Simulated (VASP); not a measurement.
# Si (Fd-3m) in VASP: a series of runs

The runs below take Si through relaxation of cell and atoms, single point, with LDA.

Program: VASP 6.6.1. These are calculated values, not measurements. Logs are shortened: lines on timing, memory, paths and dates and some standing lists are left out, and cuts for length are marked.

### Step 1. The cell of the first run

The structure is cubic, space group Fd-3m (No. 227). Conventional cell: a = 5.427 Å, b = 5.427 Å, c = 5.427 Å, α = 90.00°, β = 90.00°, γ = 90.00°. Within 3.1 Å of Si (site symmetry -43m) lie 4 Si at 2.35 Å.

### Step 2. Relaxation of cell and atoms, LDA

INCAR

```
PREC     = Accurate       # precision mode
ENCUT    = 500            # plane-wave cutoff, eV
EDIFF    = 1E-7           # SCF threshold, eV
ISMEAR   = 0              # smearing method
SIGMA    = 0.02           # smearing width, eV
LREAL    = F              # projectors in reciprocal space
LASPH    = T              # aspherical terms in the spheres
NELM     = 120            # most SCF steps
ALGO     = Normal         # electronic algorithm
ISIF     = 3              # what is computed and relaxed
LWAVE    = F              # write WAVECAR
LCHARG   = F              # write CHGCAR
GGA      = CA             # functional
IBRION   = 2              # ionic algorithm
NSW      = 80             # ionic steps
EDIFFG   = -0.01          # ionic threshold
GGA_COMPAT= F            
NELMIN   = 4
```

KPOINTS

```
regular mesh
0
Gamma
  14 14 14
```

POSCAR

```
Si
1.0
    0.0000000000      2.7135600000      2.7135600000
    2.7135600000      0.0000000000      2.7135600000
    2.7135600000      2.7135600000      0.0000000000
Si
2
Direct
    0.7500000000      0.7500000000      0.7500000000
    0.5000000000      0.5000000000      0.5000000000
```

Potentials or basis: VASP PAW LDA potentials, release 64 (Si).

On the command line:

```
cat potpaw_LDA.64/Si/POTCAR > POTCAR
mpirun -np 1 vasp_std > vasp.out
```

OUTCAR:

```text
PREC = Accurate
   ENCUT = 500
   EDIFF = 1E-7
   ISMEAR = 0
   LREAL = F
   LASPH = T
   NELM = 120
   ISIF = 3
   GGA = CA
   IBRION = 2
   NSW = 80
   EDIFFG = -0.01
   NELMIN = 4

 ion  position               nearest neighbor table
   1  0.750  0.750  0.750-   2 2.35   2 2.35   2 2.35   2 2.35
   2  0.500  0.500  0.500-   1 2.35   1 2.35   1 2.35   1 2.35

  LATTYP: Found a face centered cubic cell.
 ALAT       =     5.4271200000

  Lattice vectors:

 A1 = (   0.0000000000,   2.7135600000,   2.7135600000)
 A2 = (   2.7135600000,   0.0000000000,   2.7135600000)
 A3 = (   2.7135600000,   2.7135600000,   0.0000000000)

Analysis of symmetry for initial positions (statically):
=====================================================================
 Subroutine PRICEL returns:
 Original cell was already a primitive cell.

 Routine SETGRP: Setting up the symmetry group for a
 face centered cubic supercell.

 Subroutine GETGRP returns: Found 48 space group operations
 (whereof 24 operations were pure point group operations)
 out of a pool of 48 trial point group operations.

The static configuration has the point symmetry T_d .
 The point group associated with its full space group is O_h .

Analysis of symmetry for dynamics (positions and initial velocities):
=====================================================================
 Subroutine PRICEL returns:
 Original cell was already a primitive cell.

 Routine SETGRP: Setting up the symmetry group for a
 face centered cubic supercell.

 Subroutine GETGRP returns: Found 48 space group operations
 (whereof 24 operations were pure point group operations)
 out of a pool of 48 trial point group operations.

The dynamic configuration has the point symmetry T_d .
 The point group associated with its full space group is O_h .

 Subroutine INISYM returns: Found 48 space group operations
 (whereof 24 operations are pure point group operations),
 and found     1 'primitive' translations

----------------------------------------------------------------------------------------

                                     Primitive cell

  volume of cell :      39.9621

  direct lattice vectors                    reciprocal lattice vectors
     0.000000000  2.713560000  2.713560000    -0.184259792  0.184259792  0.184259792
     2.713560000  0.000000000  2.713560000     0.184259792 -0.184259792  0.184259792
     2.713560000  2.713560000  0.000000000     0.184259792  0.184259792 -0.184259792

  length of vectors
     3.837553354  3.837553354  3.837553354     0.319147321  0.319147321  0.319147321

  position of ions in fractional coordinates (direct lattice)
     0.750000000  0.750000000  0.750000000
     0.500000000  0.500000000  0.500000000

  ion indices of the primitive-cell ions
   primitive index   ion index
                 1           1
                 2           2

----------------------------------------------------------------------------------------

 KPOINTS: regular mesh

Automatic generation of k-mesh.
 Grid dimensions read from file:
 generate k-points for:   14   14   14

 Generating k-lattice:

  Cartesian coordinates                     Fractional coordinates (reciprocal lattice)
    -0.013161414  0.013161414  0.013161414     0.071428571  0.000000000  0.000000000
     0.013161414 -0.013161414  0.013161414     0.000000000  0.071428571  0.000000000
     0.013161414  0.013161414 -0.013161414     0.000000000  0.000000000  0.071428571

  Length of vectors
     0.022796237  0.022796237  0.022796237

  Shift w.r.t. Gamma in fractional coordinates (k-lattice)
     0.000000000  0.000000000  0.000000000

 Subroutine IBZKPT returns following result:
 ===========================================

 Found    104 irreducible k-points:

 Following reciprocal coordinates:
            Coordinates               Weight
  0.000000  0.000000  0.000000      1.000000
  0.071429  0.000000  0.000000      8.000000
  0.142857  0.000000  0.000000      8.000000
  0.214286  0.000000  0.000000      8.000000
  0.285714  0.000000  0.000000      8.000000
  0.357143  0.000000  0.000000      8.000000
[... 16 lines left out ...]
  0.214286  0.142857  0.000000     24.000000
  0.285714  0.142857  0.000000     24.000000
 [... further k-points ...]
   k-points           NKPTS =    104   k-points in BZ     NKDIM =    104   number of bands    NBANDS=      8
   number of dos      NEDOS =    301   number of ions     NIONS =      2
   total plane-waves  NPLWV =  21952
   dimension x,y,z NGX =    28 NGY =   28 NGZ =   28
   dimension x,y,z NGXF=    56 NGYF=   56 NGZF=   56
   ions per type =               2
   NGX,Y,Z   is equivalent  to a cutoff of  12.13, 12.13, 12.13 a.u.
   NGXF,Y,Z  is equivalent  to a cutoff of  24.26, 24.26, 24.26 a.u.
 SYSTEM =  unknown system
   PREC   = accura    normal or accurate (medium, high low for compatibility)
   ISTART =      0    job   : 0-new  1-cont  2-samecut
   ICHARG =      2    charge: 1-file 2-atom 10-const
   ISPIN  =      1    spin polarized calculation?
   LNONCOLLINEAR =      F non collinear calculations
   LSORBIT =      F    spin-orbit coupling
   LASPH  =      T    aspherical Exc in radial PAW
   ENCUT  =  500.0 eV  36.75 Ry    6.06 a.u.   7.00  7.00  7.00*2*pi/ulx,y,z
   NELM   =    120;   NELMIN=  4; NELMDL= -5     # of ELM steps
   EDIFF  = 0.1E-06   stopping-criterion for ELM
   LREAL  =      F    real-space projection
   EDIFFG = -.1E-01   stopping-criterion for IOM
   NSW    =     80    number of steps for IOM
   IBRION =      2    ionic relax: 0-MD 1-quasi-New 2-CG
   NFREE  =      1    steps in history (QN), initial steepest desc. (CG)
   ISIF   =      3    stress and relaxation
   ISYM   =      2    0-nonsym 1-usesym 2-fastsym
   POTIM  = 0.5000    time-step for ionic-motion
   TEBEG  =    0.0;   TEEND  =   0.0 temperature during run
   PSTRESS=    0.0 pullay stress
   NELECT =       8.0000    total number of electrons
   NUPDOWN=      -1.0000    fix difference up-down
   EMIN   =  10.00;   EMAX   =-10.00  energy-range for DOS
   EFERMI =   0.00;   METHOD = LEGACY
   ISMEAR =     0;   SIGMA  =   0.02  broadening in eV -4-tet -1-fermi 0-gaus
   EFERMI_NEDOS =   21; number of points for ismear=-14 and -15
   IALGO  =     38    algorithm
   IMIX   =      4    mixing-type and parameters
     AMIX     =   0.40;   BMIX     =  1.00
     AMIX_MAG =   1.60;   BMIX_MAG =  1.00
  volume/ion in A,a.u.               =      19.98       134.84
  Fermi-wavevector in a.u.,A,eV,Ry     =   0.957684  1.809760 12.478691  0.917158
  Thomas-Fermi vector in A             =   2.086724
   LORBIT       =      0    0 simple, 1 ext, 2 COOP (PROOUT), +10 PAW based schemes
   GGA     = CA    functional components
   LHFCALC =     F    Hartree Fock is set to
   AEXX    =    0.0000 exact exchange contribution
   IVDW    =     0    specifies the selected vdW correction
   LEPSILON=     F    determine dielectric tensor
   LRPA    =     F    only Hartree local field effects (RPA)
 conjugate gradient relaxation of ions
 non-spin polarized calculation
 Gauss-broadening in eV      SIGMA  =   0.02
  energy-cutoff  :      500.00
  volume of cell :       39.96
 maximum number of plane-waves:      1028
   NGX = 13   NGY = 13   NGZ = 13

--------------------------------------- Ionic step        1  -------------------------------------------

 number of electron       8.0000001 magnetization

 Free energy of the ion-electron system (eV)
  ---------------------------------------------------
  ext. energy  EPLUGINS =         0.00000000
  ---------------------------------------------------
  free energy    TOTEN  =       -11.91775809 eV

  energy without entropy =      -11.91775809  energy(sigma->0) =      -11.91775809

------------------------ aborting loop because EDIFF is reached ----------------------------------------

  FORCE on cell =-STRESS in cart. coord.  units (eV):
  Direction    XX          YY          ZZ          XY          YZ          ZX
  --------------------------------------------------------------------------------------
  -------------------------------------------------------------------------------------
  Total       -0.3155988     -0.3155988     -0.3155988      0.0000000     -0.0000000     -0.0000000
  in kB      -12.6531217    -12.6531217    -12.6531217      0.0000000     -0.0000000     -0.0000000
  external PRESSURE =     -12.6531217 kB  Pullay stress =       0.0000000 kB
[... 57 lines left out ...]
  energy  without entropy=      -11.9188271460  energy(sigma->0) =      -11.91882715

--------------------------------------- Ionic step        3  -------------------------------------------

 number of electron       8.0000001 magnetization

 Free energy of the ion-electron system (eV)
  ---------------------------------------------------
  ext. energy  EPLUGINS =         0.00000000
  ---------------------------------------------------
  free energy    TOTEN  =       -11.91989719 eV

  energy without entropy =      -11.91989719  energy(sigma->0) =      -11.91989719

 E-fermi :   6.0137     XC(G=0):  -9.6639

 val. band max:        5.9281607823   @ k =   0.0000   0.0000   0.0000
 cond. band min:       6.3707576377   @ k =   0.4286   0.4286   0.0000
 fundamental gap:      0.4425968554
 Fermi energy:         6.0137410170

 k-point     1 :       0.0000    0.0000    0.0000
  band No.  band energies     occupation
      1      -6.1351      2.00000
      2       5.9282      2.00000
      3       5.9282      2.00000
      4       5.9282      2.00000
      5       8.4590      0.00000
      6       8.4590      0.00000
      7       8.4590      0.00000
      8       9.3149      0.00000
[... 243 lines left out ...]
 k-point    24 :       0.2857    0.1429    0.0000
  band No.  band energies     occupation
      1      -5.1581      2.00000
      2       2.1420      2.00000
      3       4.3462      2.00000
      4       4.3871      2.00000
      5       7.9322      0.00000
      6       9.8312      0.00000
      7      10.4034      0.00000
      8      10.6669      0.00000

 [... further k-points ...]

------------------------ aborting loop because EDIFF is reached ----------------------------------------

  FORCE on cell =-STRESS in cart. coord.  units (eV):
  Direction    XX          YY          ZZ          XY          YZ          ZX
  --------------------------------------------------------------------------------------
  -------------------------------------------------------------------------------------
  Total       -0.0001752     -0.0001752     -0.0001752     -0.0000000     -0.0000000      0.0000000
  in kB       -0.0071184     -0.0071184     -0.0071184     -0.0000000     -0.0000000      0.0000000
  external PRESSURE =      -0.0071184 kB  Pullay stress =       0.0000000 kB
[... 17 lines left out ...]
  FREE ENERGIE OF THE ION-ELECTRON SYSTEM (eV)
  ---------------------------------------------------
  free  energy   TOTEN  =       -11.9198971922 eV

  energy  without entropy=      -11.9198971922  energy(sigma->0) =      -11.91989719

 reached required accuracy - stopping structural energy minimisation
```

It took 42 s on 1 thread of Intel Xeon 8481C, shared host; peak memory 0.15 GiB.

What came out:

```yaml
Free_energy: -11.9199 eV
Relaxed_volume: 19.71 Å³/atom
Relaxed_cell: a = 3.820 Å, b = 3.820 Å, c = 3.820 Å, α = 60.00°, β = 60.00°, γ = 60.00°
Space_group_after_relaxing_to_0.1_Å: Fd-3m (No. 227)
Energy_gained_by_relaxing: 1.1 meV/atom
Ionic_steps: 3
Pressure_after_relaxing: 0.0 GPa
Band_gap_on_the_k_mesh: 0.44 eV (least direct gap 2.53 eV)
```

Step by step:
```tsv
step	energy change (eV)	largest force (eV/Å)	pressure (GPa)	volume (Å³)
1	0.0000	0.0000	-1.27	39.96
2	-0.0011	0.0000	0.93	39.06
3	-0.0021	0.0000	0.00	39.43
```

Final structure:
```
Si
1.0
     0.00000    2.70141    2.70141
     2.70141    0.00000    2.70141
     2.70141    2.70141    0.00000
Si
2
Cartesian
  4.0521 4.0521 4.0521
  2.7014 2.7014 2.7014
```

A k mesh can miss the band edges. Zero-point motion and thermal expansion aren't in these numbers.

[end of part 1 of 2]
